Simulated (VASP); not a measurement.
# As in VASP: single point with PBE+D4

Aim: the single point of As with PBE+D4.

Everything below comes from runs of VASP 6.6.1. Logs are shortened: lines on timing, memory, paths and dates and some standing lists are left out, and cuts for length are marked.

**1. The cell of the first run**

The cell holds a slab with vacuum, 6 atoms: a = 6.176 Å, b = 6.176 Å, c = 23.450 Å, α = 90.00°, β = 90.00°, γ = 120.00°.

**2. Single point, PBE+D4**

File INCAR:

```
  ALGO = Normal
  DIPOL = 0.5 0.5 0.657
  EDIFF = 1E-6
  ENCUT = 400
  GGA = PE
  GGA_COMPAT = False
  IDIPOL = 3
  ISIF = 2
  ISMEAR = 0
  IVDW = 13
  LASPH = True
  LCHARG = False
  LDIPOL = True
  LREAL = False
  LWAVE = False
  NBANDS = 24
  NELM = 120
  NELMDL = -8
  PREC = Accurate
  SIGMA = 0.04
```

File KPOINTS:

```
k-points
0
Gamma
  6 6 1
```

File POSCAR:

```
As
1.0
   -0.0000000286      6.1757517319      0.0000000000
   -5.3483578730     -3.0878758907      0.0000000000
    0.0000000000      0.0000000000     23.4495142314
As
6
Direct
    0.3333333333      0.1666666667      0.6228735817
    0.0000000000      0.5000000000      0.6241278806
    0.6666666667      0.8333333333      0.6302340834
    0.0135308296      0.8356685682      0.6873395114
    0.6643314318      0.1778622614      0.6873395114
    0.3221377386      0.4864691704      0.6873395114
```

Potentials or basis: VASP PAW PBE potentials, release 64 (As).

The run is started by

```console
$ cat potpaw_PBE.64/As/POTCAR > POTCAR
$ mpirun -np 1 vasp_std > vasp.out
```

OUTCAR:

```text
EDIFF = 1E-6
   ENCUT = 400
   GGA = PE
   ISIF = 2
   ISMEAR = 0
   IVDW = 13
   LASPH = True
   LREAL = False
   NELM = 120
   NELMDL = -8
   PREC = Accurate

 ion  position               nearest neighbor table
   1  0.333  0.167  0.623-   6 2.52   4 2.52   5 2.52
   2  0.000  0.500  0.624-   4 2.52   6 2.52   5 2.52
   3  0.667  0.833  0.630-   4 2.52   6 2.52   5 2.52
   4  0.014  0.836  0.687-   1 2.52   2 2.52   3 2.52
   5  0.664  0.178  0.687-   1 2.52   2 2.52   3 2.52
   6  0.322  0.486  0.687-   1 2.52   2 2.52   3 2.52

  LATTYP: Found a hexagonal cell.
 ALAT       =     6.1757517319
 C/A-ratio  =     3.7970299405

  Lattice vectors:

 A1 = (  -0.0000000286,   6.1757517319,   0.0000000000)
 A2 = (  -5.3483578730,  -3.0878758907,   0.0000000000)
 A3 = (   0.0000000000,   0.0000000000,  23.4495142314)

Analysis of symmetry for initial positions (statically):
=====================================================================
 Subroutine PRICEL returns:
 Original cell was already a primitive cell.

 Routine SETGRP: Setting up the symmetry group for a
 hexagonal supercell.

 Subroutine GETGRP returns: Found  3 space group operations
 (whereof  1 operations were pure point group operations)
 out of a pool of 24 trial point group operations.

The static configuration has the point symmetry C_1 .
 The point group associated with its full space group is C_3 .

Analysis of symmetry for dynamics (positions and initial velocities):
=====================================================================
 Subroutine PRICEL returns:
 Original cell was already a primitive cell.

 Routine SETGRP: Setting up the symmetry group for a
 hexagonal supercell.

 Subroutine GETGRP returns: Found  3 space group operations
 (whereof  1 operations were pure point group operations)
 out of a pool of 24 trial point group operations.

The dynamic configuration has the point symmetry C_1 .
 The point group associated with its full space group is C_3 .

 Subroutine INISYM returns: Found  3 space group operations
 (whereof  1 operations are pure point group operations),
 and found     1 'primitive' translations

----------------------------------------------------------------------------------------

                                     Primitive cell

  volume of cell :     774.5405

  direct lattice vectors                    reciprocal lattice vectors
    -0.000000029  6.175751732  0.000000000    -0.093486639  0.161923607  0.000000000
    -5.348357873 -3.087875891  0.000000000    -0.186973277 -0.000000001  0.000000000
     0.000000000  0.000000000 23.449514231     0.000000000  0.000000000  0.042644807

  length of vectors
     6.175751732  6.175751732 23.449514231     0.186973277  0.186973277  0.042644807

  position of ions in fractional coordinates (direct lattice)
     0.333333333  0.166666667  0.622873582
     0.000000000  0.500000000  0.624127881
     0.666666667  0.833333333  0.630234083
     0.013530830  0.835668568  0.687339511
     0.664331432  0.177862261  0.687339511
     0.322137739  0.486469170  0.687339511

  ion indices of the primitive-cell ions
   primitive index   ion index
                 1           1
                 2           2
                 3           3
                 4           4
                 5           5
                 6           6

----------------------------------------------------------------------------------------

 KPOINTS: k-points

Automatic generation of k-mesh.
 Grid dimensions read from file:
 generate k-points for:    6    6    1

 Generating k-lattice:

  Cartesian coordinates                     Fractional coordinates (reciprocal lattice)
    -0.015581107  0.026987268  0.000000000     0.166666667  0.000000000  0.000000000
    -0.031162213 -0.000000000  0.000000000     0.000000000  0.166666667  0.000000000
     0.000000000  0.000000000  0.042644807     0.000000000  0.000000000  1.000000000

  Length of vectors
     0.031162213  0.031162213  0.042644807

  Shift w.r.t. Gamma in fractional coordinates (k-lattice)
     0.000000000  0.000000000  0.000000000

 Subroutine IBZKPT returns following result:
 ===========================================

 Found      8 irreducible k-points:

 Following reciprocal coordinates:
            Coordinates               Weight
  0.000000  0.000000  0.000000      1.000000
  0.166667  0.000000  0.000000      6.000000
  0.333333  0.000000  0.000000      6.000000
  0.500000  0.000000  0.000000      3.000000
  0.166667  0.166667  0.000000      6.000000
  0.333333  0.166667  0.000000      6.000000
 -0.333333  0.500000  0.000000      6.000000
  0.333333  0.333333  0.000000      2.000000
   k-points           NKPTS =      8   k-points in BZ     NKDIM =      8   number of bands    NBANDS=     24
   number of dos      NEDOS =    301   number of ions     NIONS =      6
   total plane-waves  NPLWV = 256000
   dimension x,y,z NGX =    40 NGY =   40 NGZ =  160
   dimension x,y,z NGXF=    80 NGYF=   80 NGZF=  320
   ions per type =               6
   NGX,Y,Z   is equivalent  to a cutoff of  10.77, 10.77, 11.34 a.u.
   NGXF,Y,Z  is equivalent  to a cutoff of  21.54, 21.54, 22.69 a.u.
 SYSTEM =  unknown system
   PREC   = accura    normal or accurate (medium, high low for compatibility)
   ISTART =      0    job   : 0-new  1-cont  2-samecut
   ICHARG =      2    charge: 1-file 2-atom 10-const
   ISPIN  =      1    spin polarized calculation?
   LNONCOLLINEAR =      F non collinear calculations
   LSORBIT =      F    spin-orbit coupling
   LASPH  =      T    aspherical Exc in radial PAW
   ENCUT  =  400.0 eV  29.40 Ry    5.42 a.u.  10.07 10.07 38.24*2*pi/ulx,y,z
   NELM   =    120;   NELMIN=  2; NELMDL= -8     # of ELM steps
   EDIFF  = 0.1E-05   stopping-criterion for ELM
   LREAL  =      F    real-space projection
   EDIFFG = 0.1E-04   stopping-criterion for IOM
   NSW    =      0    number of steps for IOM
   IBRION =     -1    ionic relax: 0-MD 1-quasi-New 2-CG
   NFREE  =      0    steps in history (QN), initial steepest desc. (CG)
   ISIF   =      2    stress and relaxation
   ISYM   =      2    0-nonsym 1-usesym 2-fastsym
   POTIM  = 0.5000    time-step for ionic-motion
   TEBEG  =    0.0;   TEEND  =   0.0 temperature during run
   PSTRESS=    0.0 pullay stress
   NELECT =      30.0000    total number of electrons
   NUPDOWN=      -1.0000    fix difference up-down
   EMIN   =  10.00;   EMAX   =-10.00  energy-range for DOS
   EFERMI =   0.00;   METHOD = LEGACY
   ISMEAR =     0;   SIGMA  =   0.04  broadening in eV -4-tet -1-fermi 0-gaus
   EFERMI_NEDOS =   21; number of points for ismear=-14 and -15
   IALGO  =     38    algorithm
   IMIX   =      4    mixing-type and parameters
     AMIX     =   0.40;   BMIX     =  1.00
     AMIX_MAG =   1.60;   BMIX_MAG =  1.00
  volume/ion in A,a.u.               =     129.09       871.14
  Fermi-wavevector in a.u.,A,eV,Ry     =   0.553903  1.046725  4.174386  0.306809
  Thomas-Fermi vector in A             =   1.586978
   LORBIT       =      0    0 simple, 1 ext, 2 COOP (PROOUT), +10 PAW based schemes
   GGA     = PE    functional components
   LHFCALC =     F    Hartree Fock is set to
   AEXX    =    0.0000 exact exchange contribution
   IVDW    =    13    specifies the selected vdW correction
   LEPSILON=     F    determine dielectric tensor
   LRPA    =     F    only Hartree local field effects (RPA)
 non-spin polarized calculation
 Gauss-broadening in eV      SIGMA  =   0.04
  energy-cutoff  :      400.00
  volume of cell :      774.54
 maximum number of plane-waves:     14108
   NGX = 21   NGY = 21   NGZ = 77

 dipolmoment           0.000000      0.000000      0.000108 electrons x Angstroem

 number of electron      30.0000002 magnetization

 dipolmoment           0.000000      0.000000     -0.000099 electrons x Angstroem

 Free energy of the ion-electron system (eV)
  ---------------------------------------------------
  ext. energy  EPLUGINS =         0.00000000
  ---------------------------------------------------
  free energy    TOTEN  =       -27.92870423 eV

  energy without entropy =      -27.92870423  energy(sigma->0) =      -27.92870423

 E-fermi :  -3.1679     XC(G=0):  -2.2666

 val. band max:       -3.3796641205   @ k =   0.0000   0.0000   0.0000
 cond. band min:      -2.0670143335   @ k =   0.3333   0.3333   0.0000
 fundamental gap:      1.3126497870
 Fermi energy:        -3.1679474160

 k-point     1 :       0.0000    0.0000    0.0000
  band No.  band energies     occupation
      1     -17.1123      2.00000
      2     -13.5316      2.00000
      3     -13.4924      2.00000
      4     -13.4924      2.00000
      5     -13.4594      2.00000
      6     -11.0231      2.00000
[... 16 lines left out ...]
     23       0.7690      0.00000
     24       0.8998      0.00000

 k-point     2 :       0.1667    0.0000    0.0000
  band No.  band energies     occupation
      1     -16.9867      2.00000
      2     -14.3263      2.00000
      3     -14.0993      2.00000
      4     -12.9550      2.00000
      5     -12.7018      2.00000
      6     -10.9926      2.00000
[... 16 lines left out ...]
     23       0.6175      0.00000
     24       1.1156      0.00000

 k-point     3 :       0.3333    0.0000    0.0000
  band No.  band energies     occupation
      1     -16.6150      2.00000
      2     -15.2183      2.00000
      3     -14.4806      2.00000
      4     -12.7421      2.00000
      5     -11.8544      2.00000
      6     -10.9736      2.00000
[... 16 lines left out ...]
     23       0.9708      0.00000
     24       1.2220      0.00000
[... 82 lines left out ...]
 k-point     7 :      -0.3333    0.5000    0.0000
  band No.  band energies     occupation
      1     -16.2539      2.00000
      2     -15.5557      2.00000
      3     -14.9658      2.00000
      4     -12.2717      2.00000
      5     -11.6014      2.00000
      6     -11.0871      2.00000
[... 16 lines left out ...]
     23       0.7264      0.00000
     24       0.9551      0.00000

 k-point     8 :       0.3333    0.3333    0.0000
  band No.  band energies     occupation
      1     -15.7361      2.00000
      2     -15.7072      2.00000
      3     -15.5751      2.00000
      4     -11.5734      2.00000
      5     -11.5533      2.00000
      6     -11.4913      2.00000
[... 16 lines left out ...]
     23       0.9572      0.00000
     24       0.9701      0.00000

------------------------ aborting loop because EDIFF is reached ----------------------------------------

 vacuum level on the upper side and lower side of the slab       (xc-potential included)        -0.005        -0.005

  DFT-D4 for vdW energy calculation

  Edisp (eV):   -1.47931

  FORCE on cell =-STRESS in cart. coord.  units (eV):
  Direction    XX          YY          ZZ          XY          YZ          ZX
  --------------------------------------------------------------------------------------
  -------------------------------------------------------------------------------------
  Total      -0.70336    -0.70336    -2.32242    -0.00000     0.00000     0.00000
  in kB      -1.45493    -1.45493    -4.80404    -0.00000     0.00000     0.00000
  external pressure =       -2.57 kB  Pullay stress =        0.00 kB

 VOLUME and BASIS-vectors are now :
 -----------------------------------------------------------------------------
  energy-cutoff  :      400.00
  volume of cell :      774.54
      direct lattice vectors                 reciprocal lattice vectors
    -0.000000029  6.175751732  0.000000000    -0.093486639  0.161923607  0.000000000
    -5.348357873 -3.087875891  0.000000000    -0.186973277 -0.000000001  0.000000000
     0.000000000  0.000000000 23.449514231     0.000000000  0.000000000  0.042644807

 POSITION                                       TOTAL-FORCE (eV/Angst)
 -----------------------------------------------------------------------------------
     -0.89139      1.54394     14.60608        -0.000000      0.000000      0.635680
     -2.67418     -1.54394     14.63550         0.000000      0.000000      0.584030
     -4.45696      1.54394     14.77868         0.000000      0.000000      0.360292
     -4.46945     -2.49688     16.11778         0.022166     -0.135500     -0.526667
     -0.95127      3.55353     16.11778         0.106263      0.086946     -0.526667
     -2.60181      0.48729     16.11778        -0.128429      0.048553     -0.526667
 -----------------------------------------------------------------------------------
    total drift:                               -0.000000     -0.000000      0.000062

  FREE ENERGIE OF THE ION-ELECTRON SYSTEM (eV)
  ---------------------------------------------------
  free  energy   TOTEN  =       -29.4080142303 eV

  energy  without entropy=      -29.4080142303  energy(sigma->0) =      -29.40801423

 vacuum level on the upper side and lower side of the slab         1.611         1.612
```

Wall time 1.9 min (1 thread of Intel Xeon (Emerald Rapids), shared host); peak memory 0.55 GiB.

Results:

```yaml
Free_energy: -29.4080 eV
Largest_force: 0.636 eV/Å
Band_gap_on_the_k_mesh: 1.31 eV
Dispersion_energy_per_atom: -0.247 eV
```

Forces in eV/Å, atoms in the order of the input:
```
As   0.000  0.000  0.636
As   0.000  0.000  0.584
As   0.000  0.000  0.360
As   0.022 -0.136 -0.527
As   0.106  0.087 -0.527
As  -0.128  0.049 -0.527
```
